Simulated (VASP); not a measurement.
# LiMg12 (a cell with a defect) in VASP: relaxation of the atoms with PBE

Aim: the relaxation of the atoms of LiMg12 (a cell with a defect) with PBE.

Everything below comes from runs of VASP 6.6.1. Logs are shortened: lines on timing, memory, paths and dates and some standing lists are left out, and cuts for length are marked.

## (1) The cell of the first run

The cell holds a defect, 13 atoms: a = 6.420 Å, b = 9.630 Å, c = 5.213 Å, α = 90.00°, β = 90.00°, γ = 120.00°.

## (2) Relaxation of the atoms, PBE

INCAR reads:

```
  PREC = Accurate
  ENCUT = 520
  EDIFF = 1E-6
  ISMEAR = 0
  SIGMA = 0.05
  LREAL = False
  LASPH = True
  NELM = 60
  ALGO = Normal
  ISIF = 2
  LWAVE = False
  LCHARG = False
  GGA = PE
  IBRION = 2
  NSW = 80
  EDIFFG = -0.03
  KPAR = 4
```

KPOINTS reads:

```
regular mesh
0
Gamma
  4 3 4
```

POSCAR reads:

```
LiMg12
1.0
    6.4200000000      0.0000000000      0.0000000000
   -4.8150000000      8.3398250000      0.0000000000
    0.0000000000      0.0000000000      5.2130400000
Mg Li
12 1
Direct
    0.0000000000      0.0000000000      0.0000000000
    0.1666667000      0.2222222000      0.5000000000
    0.0000000000      0.3333333000      0.0000000000
    0.1666667000      0.5555556000      0.5000000000
    0.0000000000      0.6666667000      0.0000000000
    0.1666667000      0.8888889000      0.5000000000
    0.5000000000      0.0000000000      0.0000000000
    0.6666667000      0.2222222000      0.5000000000
    0.5000000000      0.3333333000      0.0000000000
    0.6666667000      0.5555556000      0.5000000000
    0.5000000000      0.6666667000      0.0000000000
    0.6666667000      0.8888889000      0.5000000000
    0.8243760000      0.4408734000      0.2366302000
```

Potentials or basis: VASP PAW PBE potentials, release 64 (Mg, Li_sv).

Run with:

```console
cat potpaw_PBE.64/Mg/POTCAR potpaw_PBE.64/Li_sv/POTCAR > POTCAR
mpirun -np 4 vasp_std > vasp.out
```

OUTCAR:

```text
PREC = Accurate
   ENCUT = 520
   EDIFF = 1E-6
   ISMEAR = 0
   LREAL = False
   LASPH = True
   NELM = 60
   ISIF = 2
   GGA = PE
   IBRION = 2
   NSW = 80
   EDIFFG = -0.03

 ion  position               nearest neighbor table
   1  0.000  0.000  0.000-  12 3.20  12 3.20   2 3.20   2 3.20   6 3.20   6 3.20   5 3.21   3 3.21
                             9 3.21  11 3.21   7 3.21   7 3.21
   2  0.167  0.222  0.500-   9 3.20   9 3.20   1 3.20   1 3.20   3 3.20   3 3.20   6 3.21  12 3.21
                             8 3.21   8 3.21  10 3.21   4 3.21
   3  0.000  0.333  0.000-  13 2.24   8 3.20   8 3.20   2 3.20   2 3.20   4 3.20   4 3.20   1 3.21
                             7 3.21   9 3.21   9 3.21  11 3.21   5 3.21
   4  0.167  0.556  0.500-  13 2.35  11 3.20  11 3.20   5 3.20   5 3.20   3 3.20   3 3.20   6 3.21
                            12 3.21  10 3.21  10 3.21   8 3.21   2 3.21
   5  0.000  0.667  0.000-  13 2.25  10 3.20  10 3.20   6 3.20   6 3.20   4 3.20   4 3.20   1 3.21
                             7 3.21  11 3.21  11 3.21   9 3.21   3 3.21
   6  0.167  0.889  0.500-   7 3.20   7 3.20   5 3.20   5 3.20   1 3.20   1 3.20   4 3.21   2 3.21
                             8 3.21  10 3.21  12 3.21  12 3.21
   7  0.500  0.000  0.000-   6 3.20   6 3.20   8 3.20   8 3.20  12 3.20  12 3.20   9 3.21  11 3.21
                             3 3.21   5 3.21   1 3.21   1 3.21
   8  0.667  0.222  0.500-  13 2.28   3 3.20   3 3.20   7 3.20   7 3.20   9 3.20   9 3.20  12 3.21
                             6 3.21   2 3.21   2 3.21   4 3.21  10 3.21
   9  0.500  0.333  0.000-  13 2.19   2 3.20   2 3.20   8 3.20   8 3.20  10 3.20  10 3.20   7 3.21
                             1 3.21   3 3.21   3 3.21   5 3.21  11 3.21
  10  0.667  0.556  0.500-  13 2.29   5 3.20   5 3.20  11 3.20  11 3.20   9 3.20   9 3.20  12 3.21
                             6 3.21   4 3.21   4 3.21   2 3.21   8 3.21
  11  0.500  0.667  0.000-   4 3.20   4 3.20  12 3.20  12 3.20  10 3.20  10 3.20   7 3.21   1 3.21
                             5 3.21   5 3.21   3 3.21   9 3.21
  12  0.667  0.889  0.500-   1 3.20   1 3.20  11 3.20  11 3.20   7 3.20   7 3.20   8 3.21  10 3.21
                             2 3.21   4 3.21   6 3.21   6 3.21
  13  0.824  0.441  0.237-   9 2.19   3 2.24   5 2.25   8 2.28  10 2.29   4 2.35

  LATTYP: Found a simple monoclinic cell.
 ALAT       =     6.4200000000
 B/A-ratio  =     0.8120000000
 C/A-ratio  =     1.3228757108
 COS(beta)  =    -0.1889822286

  Lattice vectors:

 A1 = (   6.4200000000,   0.0000000000,   0.0000000000)
 A2 = (   0.0000000000,   0.0000000000,   5.2130400000)
 A3 = (  -1.6050000000,  -8.3398250000,   0.0000000000)

Analysis of symmetry for initial positions (statically):
=====================================================================
 Subroutine PRICEL returns:
 Original cell was already a primitive cell.

 Routine SETGRP: Setting up the symmetry group for a
 simple monoclinic supercell.

 Subroutine GETGRP returns: Found  1 space group operations
 (whereof  1 operations were pure point group operations)
[... 169 lines left out ...]
 conjugate gradient relaxation of ions
 non-spin polarized calculation
 Gauss-broadening in eV      SIGMA  =   0.05
  energy-cutoff  :      520.00
  volume of cell :      279.11
 maximum number of plane-waves:      7534
   NGX = 23   NGY = 35   NGZ = 19

--------------------------------------- Ionic step        1  -------------------------------------------

 number of electron      26.9999994 magnetization

 Free energy of the ion-electron system (eV)
  ---------------------------------------------------
  ext. energy  EPLUGINS =         0.00000000
  ---------------------------------------------------
  free energy    TOTEN  =       -17.60483391 eV

  energy without entropy =      -17.59736604  energy(sigma->0) =      -17.60109997

------------------------ aborting loop because EDIFF is reached ----------------------------------------

  FORCE on cell =-STRESS in cart. coord.  units (eV):
  Direction    XX          YY          ZZ          XY          YZ          ZX
  --------------------------------------------------------------------------------------
  -------------------------------------------------------------------------------------
  Total        4.4957767      5.3658101      6.6979187     -0.6778357     -0.4221355     -0.6071255
  in kB       25.8066893     30.8008610     38.4474405     -3.8909174     -2.4231454     -3.4850260
  external PRESSURE =      31.6849969 kB  Pullay stress =       0.0000000 kB
[... 122 lines left out ...]
  FREE ENERGIE OF THE ION-ELECTRON SYSTEM (eV)
  ---------------------------------------------------
  free  energy   TOTEN  =       -18.4935200911 eV

  energy  without entropy=      -18.4865056418  energy(sigma->0) =      -18.49001287

[... ionic steps 4 to 14 ...]

--------------------------------------- Ionic step       15  -------------------------------------------

 number of electron      27.0000000 magnetization

------------------------ aborting loop because EDIFF is reached ----------------------------------------
[... 89 lines left out ...]
--------------------------------------- Ionic step       17  -------------------------------------------

 number of electron      26.9999997 magnetization

 Free energy of the ion-electron system (eV)
  ---------------------------------------------------
  ext. energy  EPLUGINS =         0.00000000
  ---------------------------------------------------
  free energy    TOTEN  =       -18.66783949 eV

  energy without entropy =      -18.66006181  energy(sigma->0) =      -18.66395065

 E-fermi :   2.8144     XC(G=0):  -8.5754

 val. band max:        2.8142083570   @ k =   0.5000   0.3333   0.2500
 cond. band min:       2.8367687188   @ k =  -0.2500   0.3333   0.0000
 fundamental gap:      0.0225603618
 Fermi energy:         2.8143955610

 k-point     1 :       0.0000    0.0000    0.0000
  band No.  band energies     occupation
      1     -43.7894      2.00000
      2      -4.1889      2.00000
      3      -2.1921      2.00000
      4      -1.9470      2.00000
      5      -0.5436      2.00000
      6      -0.4532      2.00000
[... 541 lines left out ...]
     19       3.8196      0.00000
     20       5.5495      0.00000

 [... further k-points ...]

------------------------ aborting loop because EDIFF is reached ----------------------------------------

  FORCE on cell =-STRESS in cart. coord.  units (eV):
  Direction    XX          YY          ZZ          XY          YZ          ZX
  --------------------------------------------------------------------------------------
  -------------------------------------------------------------------------------------
  Total        2.5908127      4.8989488      5.9766836     -0.4589694     -0.1378192     -0.7871411
  in kB       14.8718016     28.1209804     34.3074013     -2.6345795     -0.7911107     -4.5183527
  external PRESSURE =      25.7667278 kB  Pullay stress =       0.0000000 kB
[... 28 lines left out ...]
  FREE ENERGIE OF THE ION-ELECTRON SYSTEM (eV)
  ---------------------------------------------------
  free  energy   TOTEN  =       -18.6678394926 eV

  energy  without entropy=      -18.6600618128  energy(sigma->0) =      -18.66395065

 reached required accuracy - stopping structural energy minimisation
```

CONTCAR:

```text
LiMg12
   1.00000000000000
     6.4199999999999999    0.0000000000000000    0.0000000000000000
    -4.8150000000000004    8.3398249999999994    0.0000000000000000
     0.0000000000000000    0.0000000000000000    5.2130400000000003
  Mg              Li
    12     1
Direct
     0.9932306129086368    0.9952594514977117    0.9886508843658559
     0.1727241796260505    0.2345787971302782    0.4504205292108638
     0.9998661550615399    0.3137090634720493    0.9482919150639325
     0.1976765787138114    0.5753987917148865    0.5465775375818536
     0.0329952252203939    0.6986888845396344    0.9871816180299149
     0.1596298917703118    0.8895307703260010    0.4887138987922493
     0.5069792787716254    0.9999790053738712    0.0094549650570016
     0.6382644701660667    0.1914046816663136    0.5099935880050558
     0.4640688620095331    0.3099850961238039    0.9481210358022598
     0.6666281689572042    0.5756343022983703    0.5540569657132333
     0.4944552102509465    0.6531914468187695    0.0482582535639241
     0.6696144410671733    0.8919593775656892    0.5098536948992489
     0.8282431254767094    0.4448871314726091    0.2470553139146074

  0.00000000E+00  0.00000000E+00  0.00000000E+00
  0.00000000E+00  0.00000000E+00  0.00000000E+00
  0.00000000E+00  0.00000000E+00  0.00000000E+00
  0.00000000E+00  0.00000000E+00  0.00000000E+00
  0.00000000E+00  0.00000000E+00  0.00000000E+00
  0.00000000E+00  0.00000000E+00  0.00000000E+00
  0.00000000E+00  0.00000000E+00  0.00000000E+00
  0.00000000E+00  0.00000000E+00  0.00000000E+00
  0.00000000E+00  0.00000000E+00  0.00000000E+00
  0.00000000E+00  0.00000000E+00  0.00000000E+00
  0.00000000E+00  0.00000000E+00  0.00000000E+00
  0.00000000E+00  0.00000000E+00  0.00000000E+00
  0.00000000E+00  0.00000000E+00  0.00000000E+00
```

Wall time 17 min (4 MPI ranks of AMD EPYC 7R43 (Zen 3), shared host); peak memory 0.41 GiB.

What came out:

| Item | Value |
| --- | --- |
| Free energy | -18.6678 eV |
| Energy gained by relaxing | 81.8 meV/atom |
| Ionic steps | 17 |
| Largest force after relaxing | 0.017 eV/Å |
| Band gap on the k mesh | zero (an odd number of electrons rules out a gap without spin polarisation) |

Forces in eV/Å, atoms in the order of the input:
```
Mg   0.000 -0.010  0.001
Mg   0.008  0.001 -0.012
Mg  -0.009  0.010  0.011
Mg  -0.003  0.003 -0.011
Mg  -0.005 -0.008 -0.003
Mg   0.010  0.001  0.002
Mg  -0.008  0.003 -0.003
Mg   0.011  0.007  0.009
Mg  -0.001 -0.015 -0.004
Mg  -0.009  0.006  0.013
Mg  -0.001 -0.006  0.009
Mg   0.003  0.006  0.000
Li   0.005  0.002 -0.011
```

The path:
```csv
step,energy change (eV),largest force (eV/Å),pressure (GPa)
1,0.0000,1.7806,3.17
2,-0.4933,1.0311,2.75
3,-0.8887,0.5401,2.71
4,-0.8988,0.4341,2.63
5,-0.9439,0.3237,2.60
6,-0.9773,0.2304,2.59
7,-1.0028,0.1613,2.57
8,-1.0283,0.1952,2.56
9,-1.0440,0.0838,2.56
10,-1.0495,0.0693,2.58
11,-1.0541,0.0486,2.57
12,-1.0563,0.0508,2.58
13,-1.0593,0.0351,2.57
14,-1.0600,0.0488,2.57
15,-1.0620,0.0305,2.57
16,-1.0622,0.0346,2.57
17,-1.0630,0.0172,2.58
```

Final structure:
```cif
data_structure
_symmetry_space_group_name_H-M 'P 1'
_symmetry_Int_Tables_number 1
_cell_length_a 6.4200
_cell_length_b 9.6300
_cell_length_c 5.2130
_cell_angle_alpha 90.000
_cell_angle_beta 90.000
_cell_angle_gamma 120.000
_cell_volume 279.11
loop_
_atom_site_label
_atom_site_type_symbol
_atom_site_fract_x
_atom_site_fract_y
_atom_site_fract_z
_atom_site_occupancy
Mg1 Mg 0.99323 0.99526 0.98865 1
Mg2 Mg 0.17272 0.23458 0.45042 1
Mg3 Mg 0.99987 0.31371 0.94829 1
Mg4 Mg 0.19768 0.57540 0.54658 1
Mg5 Mg 0.03300 0.69869 0.98718 1
Mg6 Mg 0.15963 0.88953 0.48871 1
Mg7 Mg 0.50698 0.99998 0.00945 1
Mg8 Mg 0.63826 0.19140 0.50999 1
Mg9 Mg 0.46407 0.30999 0.94812 1
Mg10 Mg 0.66663 0.57563 0.55406 1
Mg11 Mg 0.49446 0.65319 0.04826 1
Mg12 Mg 0.66961 0.89196 0.50985 1
Li1 Li 0.82824 0.44489 0.24706 1
```

Levels at points of the mesh, in eV from the Fermi level:
| k point | band 10 | band 11 | band 12 | band 13 | band 14 | band 15 | band 16 | band 17 |
| --- | --- | --- | --- | --- | --- | --- | --- | --- |
| (0.00, 0.00, 0.00) | -1.56 | -0.51 | -0.19 | -0.02 | 0.17 | 0.28 | 0.59 | 1.28 |
| (0.50, 0.00, 0.00) | -0.64 | -0.55 | -0.54 | -0.37 | -0.29 | 0.05 | 0.07 | 0.21 |
| (0.00, 0.00, 0.50) | -2.04 | -1.82 | -1.35 | -1.19 | -0.79 | -0.48 | 0.84 | 0.97 |
| (0.50, 0.00, 0.50) | -1.09 | -1.00 | -0.93 | -0.66 | 0.44 | 0.56 | 0.65 | 1.03 |

Caveat: the cutoff is under 1.25 times the usual one of these potentials, so pressure, stress and relaxed cells hold a basis-set (Pulay) error.

The gap in the log of VASP goes by the Fermi energy; the results here count the filled bands.